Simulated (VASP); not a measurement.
Write the native input for VASP 6.6.1 that does the following.

```yaml
Task: single point
Functional: PBE
Dispersion: D3(BJ)
Potentials_or_basis: VASP PAW PBE potentials, release 64 (Ga_d, N)
Cutoff: 600 eV
k_mesh: 6 × 6 × 4
Occupations: gaussian, width 0.1 eV
Spin: no spin polarisation
Dipole_correction: no
Further_INCAR_settings: ALGO = Normal; EDIFF = 1e-06; NBANDS = 26
```

The structure of GaN lies in POSCAR:

```
GaN
1.0
    3.1889304000      0.0000000000      0.0000000000
   -1.5944652000      2.7616947400      0.0000000000
    0.0000000000      0.0000000000      5.1923572500
Ga N
2 2
Direct
    0.6666666700      0.3333333300      0.4990837100
    0.3333333300      0.6666666700      0.9990837100
    0.6666666700      0.3333333300      0.8759162900
    0.3333333300      0.6666666700      0.3759162900
```

These files were run (other wordings do the same):

INCAR

```
PREC = Accurate ; ENCUT = 600
EDIFF = 1E-6 ; ISMEAR = 0
SIGMA = 0.1 ; LREAL = F
LASPH = T ; NELM = 120
ALGO = Normal ; ISIF = 2
LWAVE = F ; LCHARG = F
GGA = PE ; IVDW = 12
NBANDS = 26 ; GGA_COMPAT = F
```

KPOINTS

```
regular mesh
0
Gamma
  6 6 4
```

Potentials or basis: VASP PAW PBE potentials, release 64 (Ga_d, N).

The run is started by

```bash
$ cat potpaw_PBE.64/Ga_d/POTCAR potpaw_PBE.64/N/POTCAR > POTCAR
$ mpirun -np 1 vasp_std > vasp.out
```

Results of the run:

```
Pressure                   : 1.4 GPa
Largest force              : 0.007 eV/Å
Band gap on the k mesh     : 1.91 eV
Dispersion energy per atom : -0.254 eV
```

Wall time 25 s on 1 thread of Intel(R) Xeon(R) Processor (Emerald Rapids), on a shared host, peak memory 0.19 GiB.
